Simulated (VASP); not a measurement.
# Ag2O (Pn-3m) in VASP: further runs

Ag2O is run at these levels: PBE, r2SCAN; tasks: single point.

Everything below comes from runs of VASP 6.6.1. Logs are shortened: lines on timing, memory, paths and dates and some standing lists are left out, and cuts for length are marked.

**1. The cell of the first run**

The structure is cubic, space group Pn-3m (No. 224). The conventional cell has a = 4.907 Å, b = 4.907 Å, c = 4.907 Å, α = 90.00°, β = 90.00°, γ = 90.00°. Ag (site symmetry -3m) has 2 O at 2.12 Å within 2.8 Å. Within 2.8 Å of O (site symmetry -43m) lie 4 Ag at 2.12 Å.

**2. Single point, PBE (19.69 Å³/atom)**

Contents of INCAR:

```
PREC = Accurate
ENCUT = 600
EDIFF = 1E-6
ISMEAR = -1
SIGMA = 0.02
LREAL = F
LASPH = T
NELM = 120
ALGO = Normal
ISIF = 2
LWAVE = F
LCHARG = F
GGA = PE
NBANDS = 37
GGA_COMPAT = F
```

Contents of KPOINTS:

```
Automatic mesh
0
Gamma
  4 4 4
```

Contents of POSCAR:

```
Ag2O
1.0
    4.9065164277      0.0000000000      0.0000000000
    0.0000000000      4.9065164277      0.0000000000
    0.0000000000      0.0000000000      4.9065164277
Ag O
4 2
Direct
    0.2500000000      0.2500000000      0.2500000000
    0.2500000000      0.7500000000      0.7500000000
    0.7500000000      0.7500000000      0.2500000000
    0.7500000000      0.2500000000      0.7500000000
    0.0000000000      0.0000000000      0.0000000000
    0.5000000000      0.5000000000      0.5000000000
```

Potentials or basis: VASP PAW PBE potentials, release 64 (Ag, O).

Launch:

```bash
$ cat potpaw_PBE.64/Ag/POTCAR potpaw_PBE.64/O/POTCAR > POTCAR
$ mpirun -np 1 vasp_std > vasp.out
```

OUTCAR:

```text
PREC = Accurate
   ENCUT = 600
   EDIFF = 1E-6
   ISMEAR = -1
   LREAL = F
   LASPH = T
   NELM = 120
   ISIF = 2
   GGA = PE

 ion  position               nearest neighbor table
   1  0.250  0.250  0.250-   5 2.12   6 2.12   4 3.47   2 3.47   3 3.47   2 3.47   4 3.47   2 3.47
                             3 3.47   2 3.47   3 3.47   4 3.47   4 3.47   3 3.47
   2  0.250  0.750  0.750-   5 2.12   6 2.12   4 3.47   1 3.47   3 3.47   1 3.47   3 3.47   1 3.47
                             4 3.47   1 3.47   3 3.47   4 3.47   3 3.47   4 3.47
   3  0.750  0.750  0.250-   5 2.12   6 2.12   4 3.47   1 3.47   2 3.47   2 3.47   4 3.47   1 3.47
                             4 3.47   4 3.47   1 3.47   2 3.47   2 3.47   1 3.47
   4  0.750  0.250  0.750-   5 2.12   6 2.12   3 3.47   1 3.47   2 3.47   1 3.47   3 3.47   2 3.47
                             3 3.47   3 3.47   1 3.47   2 3.47   1 3.47   2 3.47
   5  0.000  0.000  0.000-   1 2.12   2 2.12   3 2.12   4 2.12
   6  0.500  0.500  0.500-   1 2.12   2 2.12   3 2.12   4 2.12

  LATTYP: Found a simple cubic cell.
 ALAT       =     4.9065164277

  Lattice vectors:

 A1 = (   4.9065164277,   0.0000000000,   0.0000000000)
 A2 = (   0.0000000000,   4.9065164277,   0.0000000000)
 A3 = (   0.0000000000,   0.0000000000,   4.9065164277)

Analysis of symmetry for initial positions (statically):
=====================================================================
 Subroutine PRICEL returns:
 Original cell was already a primitive cell.

 Routine SETGRP: Setting up the symmetry group for a
 simple cubic supercell.

 Subroutine GETGRP returns: Found 48 space group operations
 (whereof 24 operations were pure point group operations)
 out of a pool of 48 trial point group operations.

The static configuration has the point symmetry T_d .
 The point group associated with its full space group is O_h .

Analysis of symmetry for dynamics (positions and initial velocities):
=====================================================================
 Subroutine PRICEL returns:
 Original cell was already a primitive cell.

 Routine SETGRP: Setting up the symmetry group for a
 simple cubic supercell.

 Subroutine GETGRP returns: Found 48 space group operations
 (whereof 24 operations were pure point group operations)
 out of a pool of 48 trial point group operations.

The dynamic configuration has the point symmetry T_d .
 The point group associated with its full space group is O_h .

 Subroutine INISYM returns: Found 48 space group operations
 (whereof 24 operations are pure point group operations),
 and found     1 'primitive' translations

----------------------------------------------------------------------------------------

                                     Primitive cell

  volume of cell :     118.1190

  direct lattice vectors                    reciprocal lattice vectors
     4.906516428  0.000000000  0.000000000     0.203810588  0.000000000  0.000000000
     0.000000000  4.906516428  0.000000000     0.000000000  0.203810588  0.000000000
     0.000000000  0.000000000  4.906516428     0.000000000  0.000000000  0.203810588

  length of vectors
     4.906516428  4.906516428  4.906516428     0.203810588  0.203810588  0.203810588

  position of ions in fractional coordinates (direct lattice)
     0.250000000  0.250000000  0.250000000
     0.250000000  0.750000000  0.750000000
     0.750000000  0.750000000  0.250000000
     0.750000000  0.250000000  0.750000000
     0.000000000  0.000000000  0.000000000
     0.500000000  0.500000000  0.500000000

  ion indices of the primitive-cell ions
   primitive index   ion index
                 1           1
                 2           2
                 3           3
                 4           4
                 5           5
                 6           6

----------------------------------------------------------------------------------------

 KPOINTS: Automatic mesh

Automatic generation of k-mesh.
 Grid dimensions read from file:
 generate k-points for:    4    4    4

 Generating k-lattice:

  Cartesian coordinates                     Fractional coordinates (reciprocal lattice)
     0.050952647  0.000000000  0.000000000     0.250000000  0.000000000  0.000000000
     0.000000000  0.050952647  0.000000000     0.000000000  0.250000000  0.000000000
     0.000000000  0.000000000  0.050952647     0.000000000  0.000000000  0.250000000

  Length of vectors
     0.050952647  0.050952647  0.050952647

  Shift w.r.t. Gamma in fractional coordinates (k-lattice)
     0.000000000  0.000000000  0.000000000

 Subroutine IBZKPT returns following result:
 ===========================================

 Found     10 irreducible k-points:

 Following reciprocal coordinates:
            Coordinates               Weight
  0.000000  0.000000  0.000000      1.000000
  0.250000  0.000000  0.000000      6.000000
  0.500000  0.000000  0.000000      3.000000
  0.250000  0.250000  0.000000     12.000000
[... 38 lines left out ...]
   EFERMI =   0.00;   METHOD = LEGACY
   ISMEAR =    -1;   SIGMA  =   0.02  broadening in eV -4-tet -1-fermi 0-gaus
   EFERMI_NEDOS =   21; number of points for ismear=-14 and -15
   IALGO  =     38    algorithm
   IMIX   =      4    mixing-type and parameters
     AMIX     =   0.40;   BMIX     =  1.00
     AMIX_MAG =   1.60;   BMIX_MAG =  1.00
  volume/ion in A,a.u.               =      19.69       132.85
  Fermi-wavevector in a.u.,A,eV,Ry     =   1.276530  2.412291 22.171075  1.629528
  Thomas-Fermi vector in A             =   2.409181
   LORBIT       =      0    0 simple, 1 ext, 2 COOP (PROOUT), +10 PAW based schemes
   GGA     = PE    functional components
   LHFCALC =     F    Hartree Fock is set to
   AEXX    =    0.0000 exact exchange contribution
   IVDW    =     0    specifies the selected vdW correction
   LEPSILON=     F    determine dielectric tensor
   LRPA    =     F    only Hartree local field effects (RPA)
 non-spin polarized calculation
  energy-cutoff  :      600.00
  volume of cell :      118.12
 maximum number of plane-waves:      3952
 NGX is ok and might be reduce to    40

 number of electron      56.0000001 magnetization

 Free energy of the ion-electron system (eV)
  ---------------------------------------------------
  ext. energy  EPLUGINS =         0.00000000
  ---------------------------------------------------
  free energy    TOTEN  =       -21.38720954 eV

  energy without entropy =      -21.38599070  energy(sigma->0) =      -21.38660012

 E-fermi :   3.3368     XC(G=0):  -9.9000

 val. band max:        3.3227404211   @ k =   0.0000   0.0000   0.0000
 cond. band min:       3.9207307677   @ k =   0.2500   0.0000   0.0000
 fundamental gap:      0.5979903466
 Fermi energy:         3.3367594943

 k-point     1 :       0.0000    0.0000    0.0000
  band No.  band energies     occupation
      1     -14.5997      2.00000
      2     -14.1125      2.00000
      3      -2.5051      2.00000
      4      -2.5051      2.00000
      5      -2.5051      2.00000
      6      -0.5679      2.00000
[... 29 lines left out ...]
     36      11.8594      0.00000
     37      11.8594      0.00000

 k-point     2 :       0.2500    0.0000    0.0000
  band No.  band energies     occupation
      1     -14.5304      2.00000
      2     -14.1861      2.00000
      3      -2.3315      2.00000
      4      -2.3315      2.00000
      5      -2.2594      2.00000
      6      -0.7155      2.00000
[... 29 lines left out ...]
     36      11.2848      0.00000
     37      11.2848      0.00000

 k-point     3 :       0.5000    0.0000    0.0000
  band No.  band energies     occupation
      1     -14.3605      2.00000
      2     -14.3605      2.00000
      3      -2.0527      2.00000
      4      -2.0527      2.00000
      5      -1.5846      2.00000
      6      -1.5846      2.00000
[... 29 lines left out ...]
     36      10.8659      0.00000
     37      11.5555      0.00000
[... 201 lines left out ...]
 k-point     9 :       0.5000    0.5000    0.2500
  band No.  band energies     occupation
      1     -14.5005      2.00000
      2     -14.2018      2.00000
      3      -2.3072      2.00000
      4      -2.3072      2.00000
      5      -2.1515      2.00000
      6      -0.7998      2.00000
[... 29 lines left out ...]
     36      10.7650      0.00000
     37      13.8843      0.00000

 k-point    10 :       0.5000    0.5000    0.5000
  band No.  band energies     occupation
      1     -14.5577      2.00000
      2     -14.1347      2.00000
      3      -2.3894      2.00000
      4      -2.3894      2.00000
      5      -2.3894      2.00000
      6      -0.3133      2.00000
[... 29 lines left out ...]
     36       9.2266      0.00000
     37      15.6911      0.00000

------------------------ aborting loop because EDIFF is reached ----------------------------------------

  FORCE on cell =-STRESS in cart. coord.  units (eV):
  Direction    XX          YY          ZZ          XY          YZ          ZX
  --------------------------------------------------------------------------------------
  -------------------------------------------------------------------------------------
  Total       -2.6418323     -2.6418323     -2.6418323      0.0000000      0.0000000      0.0000000
  in kB      -35.8340630    -35.8340630    -35.8340630      0.0000000      0.0000000      0.0000000
  external PRESSURE =     -35.8340630 kB  Pullay stress =       0.0000000 kB

 VOLUME and BASIS-vectors are now :
 -----------------------------------------------------------------------------
  energy-cutoff  :      600.00
  volume of cell :      118.12
      direct lattice vectors                 reciprocal lattice vectors
     4.906516428  0.000000000  0.000000000     0.203810588  0.000000000  0.000000000
     0.000000000  4.906516428  0.000000000     0.000000000  0.203810588  0.000000000
     0.000000000  0.000000000  4.906516428     0.000000000  0.000000000  0.203810588

 POSITION                                       TOTAL-FORCE (eV/Angst)
 -----------------------------------------------------------------------------------
      1.22663      1.22663      1.22663        -0.000000      0.000000      0.000000
      1.22663      3.67989      3.67989        -0.000000      0.000000     -0.000000
      3.67989      3.67989      1.22663         0.000000     -0.000000     -0.000000
      3.67989      1.22663      3.67989        -0.000000      0.000000      0.000000
      0.00000      0.00000      0.00000         0.000000      0.000000     -0.000000
      2.45326      2.45326      2.45326         0.000000      0.000000      0.000000
 -----------------------------------------------------------------------------------
    total drift:                                0.000000      0.000000     -0.000000

  FREE ENERGIE OF THE ION-ELECTRON SYSTEM (eV)
  ---------------------------------------------------
  free  energy   TOTEN  =       -21.3872095416 eV

  energy  without entropy=      -21.3859906950  energy(sigma->0) =      -21.38660012
```

It took 43 s on 1 thread of Intel Xeon 6975P-C (Granite Rapids), shared host; peak memory 0.25 GiB.

Results:

| Property | Result |
| --- | --- |
| Free energy | -21.3872 eV |
| Pressure | -3.6 GPa |
| Band gap on the k mesh | zero (filled and empty bands touch) |

Caveat: the cell stands under tension; semilocal functionals underestimate gaps, and a narrow one can read as zero.

**3. Single point, r2SCAN (16.86 Å³/atom)**

This run uses another cell than the first one, of 16.86 Å³/atom.

Edit POSCAR of step 2 so:

```diff
@@ -2,5 +2,5 @@
 1.0
-    4.9065164277      0.0000000000      0.0000000000
-    0.0000000000      4.9065164277      0.0000000000
-    0.0000000000      0.0000000000      4.9065164277
+    4.6590245074      0.0000000000      0.0000000000
+    0.0000000000      4.6590245074      0.0000000000
+    0.0000000000      0.0000000000      4.6590245074
 Ag O
```

Contents of INCAR.step1:

```
SYSTEM = Ag2O
  ALGO = Normal
  EDIFF = 1E-5
  ENCUT = 660
  GGA = PE
  GGA_COMPAT = .FALSE.
  ISMEAR = -1
  LASPH = .TRUE.
  LCHARG = .FALSE.
  LREAL = .FALSE.
  LWAVE = .TRUE.
  NBANDS = 37
  NELM = 120
  PREC = Accurate
  SIGMA = 0.02
```

Contents of INCAR.step2:

```
SYSTEM = Ag2O
  ALGO = Normal
  EDIFF = 1E-6
  ENCUT = 660
  GGA_COMPAT = .FALSE.
  ISIF = 2
  ISMEAR = -1
  ISTART = 1
  LASPH = .TRUE.
  LCHARG = .FALSE.
  LMIXTAU = .TRUE.
  LREAL = .FALSE.
  LWAVE = .FALSE.
  METAGGA = R2SCAN
  NBANDS = 37
  NELM = 120
  PREC = Accurate
  SIGMA = 0.02
```

Contents of KPOINTS:

```
k-points
0
G
  4 4 4
  0 0 0
```

Potentials or basis: VASP PAW PBE potentials, release 64 (Ag, O).

Launch:

```bash
$ cat potpaw_PBE.64/Ag/POTCAR potpaw_PBE.64/O/POTCAR > POTCAR
$ cp INCAR.step1 INCAR
$ mpirun -np 1 vasp_std > vasp.out
$ cp INCAR.step2 INCAR
$ mpirun -np 1 vasp_std > vasp.out
```

Run time: 2.4 min. Hardware: 1 thread of Intel Xeon 6975P-C (Granite Rapids), shared host; peak memory 0.26 GiB.

Results (log left out):

```yaml
Free_energy: -98.2415 eV
Pressure: 5.9 GPa
Band_gap_on_the_k_mesh: 0.34 eV
```

Levels at points of the mesh, in eV from the valence-band top:
```
           k point  band 25  band 26  band 27  band 28  band 29  band 30  band 31  band 32
(0.00, 0.00, 0.00)    -2.91     0.00     0.00     0.00     0.34     2.19     2.19     7.99
(0.50, 0.00, 0.00)    -1.77    -1.77    -0.52    -0.52     2.42     2.42     5.07     5.07
(0.50, 0.50, 0.00)    -1.79    -1.79    -0.90    -0.90     2.40     2.40     4.10     4.10
(0.50, 0.50, 0.50)    -1.80    -0.75    -0.75    -0.75     2.75     2.75     2.75     5.40
```

Caveat: the cell stands under pressure; semilocal functionals underestimate gaps, and a narrow one can read as zero; the PAW data sets were made with another functional, which shifts forces and pressure a little.

**4. Single point, r2SCAN (17.39 Å³/atom)**

This run uses another cell than the first one, of 17.39 Å³/atom.

Edit POSCAR of step 3 so:

```diff
@@ -2,5 +2,5 @@
 1.0
-    4.6590245074      0.0000000000      0.0000000000
-    0.0000000000      4.6590245074      0.0000000000
-    0.0000000000      0.0000000000      4.6590245074
+    4.7080704749      0.0000000000      0.0000000000
+    0.0000000000      4.7080704749      0.0000000000
+    0.0000000000      0.0000000000      4.7080704749
 Ag O
```

Contents of INCAR.step1:

```
PREC     = Accurate       # precision mode
ENCUT    = 660            # plane-wave cutoff, eV
ISMEAR   = -1             # smearing method
SIGMA    = 0.02           # smearing width, eV
LREAL    = F              # projectors in reciprocal space
LASPH    = T              # aspherical terms in the spheres
NELM     = 120            # most SCF steps
NBANDS   = 37             # bands
GGA      = PE             # functional
ALGO     = Normal         # electronic algorithm
EDIFF    = 1E-5           # SCF threshold, eV
LWAVE    = T              # write WAVECAR
LCHARG   = F              # write CHGCAR
GGA_COMPAT= F
```

Contents of INCAR.step2:

```
PREC     = Accurate       # precision mode
ENCUT    = 660            # plane-wave cutoff, eV
EDIFF    = 1E-6           # SCF threshold, eV
ISMEAR   = -1             # smearing method
SIGMA    = 0.02           # smearing width, eV
LREAL    = F              # projectors in reciprocal space
LASPH    = T              # aspherical terms in the spheres
NELM     = 120            # most SCF steps
ALGO     = Normal         # electronic algorithm
ISIF     = 2              # what is computed and relaxed
LWAVE    = F              # write WAVECAR
LCHARG   = F              # write CHGCAR
METAGGA  = R2SCAN         # meta-GGA
LMIXTAU  = T            
NBANDS   = 37             # bands
ISTART   = 1            
GGA_COMPAT= F
```

Contents of KPOINTS:

```
regular mesh
0
Gamma
  4 4 4
```

Launch:

```bash
$ cat potpaw_PBE.64/Ag/POTCAR potpaw_PBE.64/O/POTCAR > POTCAR
$ cp INCAR.step1 INCAR
$ mpirun -np 1 vasp_std > vasp.out
$ cp INCAR.step2 INCAR
$ mpirun -np 1 vasp_std > vasp.out
```

Wall time 2.4 min (1 thread of Intel Xeon 6975P-C (Granite Rapids), shared host); peak memory 0.27 GiB.

It converged, with:

```
Free energy            : -98.3297 eV
Pressure               : 2.6 GPa
Band gap on the k mesh : 0.28 eV
```

Levels at points of the mesh, in eV from the valence-band top:
| k point | band 25 | band 26 | band 27 | band 28 | band 29 | band 30 | band 31 | band 32 |
| --- | --- | --- | --- | --- | --- | --- | --- | --- |
| (0.00, 0.00, 0.00) | -2.82 | 0.00 | 0.00 | 0.00 | 0.28 | 2.32 | 2.32 | 7.83 |
| (0.50, 0.00, 0.00) | -1.69 | -1.69 | -0.49 | -0.49 | 2.38 | 2.38 | 5.09 | 5.09 |
| (0.50, 0.50, 0.00) | -1.70 | -1.70 | -0.85 | -0.85 | 2.42 | 2.42 | 4.07 | 4.07 |
| (0.50, 0.50, 0.50) | -1.78 | -0.71 | -0.71 | -0.71 | 2.85 | 2.85 | 2.85 | 5.31 |

Caveat: semilocal functionals underestimate gaps, and a narrow one can read as zero; the PAW data sets were made with another functional, which shifts forces and pressure a little.

**5. Single point, r2SCAN**

This run uses another cell than the first one, of 17.93 Å³/atom.

Edit POSCAR of step 4 so:

```diff
@@ -2,5 +2,5 @@
 1.0
-    4.7080704749      0.0000000000      0.0000000000
-    0.0000000000      4.7080704749      0.0000000000
-    0.0000000000      0.0000000000      4.7080704749
+    4.7561153287      0.0000000000      0.0000000000
+    0.0000000000      4.7561153287      0.0000000000
+    0.0000000000      0.0000000000      4.7561153287
 Ag O
```

Contents of INCAR.step1:

```
SYSTEM = Ag2O
PREC = Accurate
ENCUT = 660
ISMEAR = -1
SIGMA = 0.02
LREAL = .FALSE.
LASPH = .TRUE.
NELM = 120
NBANDS = 37
GGA = PE
ALGO = Normal
EDIFF = 1E-5
LWAVE = .TRUE.
LCHARG = .FALSE.
GGA_COMPAT = .FALSE.
```

Contents of INCAR.step2:

```
SYSTEM = Ag2O
PREC = Accurate
ENCUT = 660
EDIFF = 1E-6
ISMEAR = -1
SIGMA = 0.02
LREAL = .FALSE.
LASPH = .TRUE.
NELM = 120
ALGO = Normal
ISIF = 2
LWAVE = .FALSE.
LCHARG = .TRUE.
METAGGA = R2SCAN
LMIXTAU = .TRUE.
LELF = .TRUE.
LVHAR = .TRUE.
NBANDS = 37
ISTART = 1
GGA_COMPAT = .FALSE.
```

Contents of KPOINTS:

```
Automatic mesh
0
G
  4 4 4
  0 0 0
```

Launch:

```bash
$ cat potpaw_PBE.64/Ag/POTCAR potpaw_PBE.64/O/POTCAR > POTCAR
$ cp INCAR.step1 INCAR
$ mpirun -np 1 vasp_std > vasp.out
$ cp INCAR.step2 INCAR
$ mpirun -np 1 vasp_std > vasp.out
```

Run time: 2.2 min. Hardware: 1 thread of Intel Xeon 6975P-C (Granite Rapids), shared host; peak memory 0.26 GiB.

Results (log left out):

```yaml
Free_energy: -98.3569 eV
Pressure: -0.1 GPa
Band_gap_on_the_k_mesh: 0.24 eV
```

Levels at points of the mesh, in eV from the valence-band top:
| k point | band 25 | band 26 | band 27 | band 28 | band 29 | band 30 | band 31 | band 32 |
| --- | --- | --- | --- | --- | --- | --- | --- | --- |
| (0.00, 0.00, 0.00) | -2.73 | 0.00 | 0.00 | 0.00 | 0.24 | 2.43 | 2.43 | 7.68 |
| (0.50, 0.00, 0.00) | -1.61 | -1.61 | -0.46 | -0.46 | 2.34 | 2.34 | 5.11 | 5.11 |
| (0.50, 0.50, 0.00) | -1.62 | -1.62 | -0.81 | -0.81 | 2.43 | 2.43 | 4.04 | 4.04 |
| (0.50, 0.50, 0.50) | -1.77 | -0.68 | -0.68 | -0.68 | 2.94 | 2.94 | 2.94 | 5.22 |

Caveat: semilocal functionals underestimate gaps, and a narrow one can read as zero; the PAW data sets were made with another functional, which shifts forces and pressure a little.

**6. The runs side by side**

```tsv
level	cell	cutoff (eV)	gap on the mesh (eV)	pressure (GPa)
PBE	a = 4.907 Å, 6 atoms	600	none	-3.6
r2SCAN	a = 4.659 Å, 6 atoms	660	0.34	5.9
r2SCAN	a = 4.708 Å, 6 atoms	660	0.28	2.6
r2SCAN	a = 4.756 Å, 6 atoms	660	0.24	-0.1
```

Alike in all rows: task single point; potentials or basis VASP PAW PBE potentials, release 64 (Ag, O); no spin polarisation; k mesh 4 × 4 × 4; smearing fermi-dirac 0.02 eV.

Caveats: semilocal functionals underestimate gaps, and a narrow one can read as zero; the PAW data sets were made with another functional, which shifts forces and pressure a little (at least some runs); the cell stands under tension (at least some runs); the cell stands under pressure (at least some runs).

Absolute energies hang on the potentials; compare differences alone.

The gap in the log of VASP goes by the Fermi energy; the results here count the filled bands.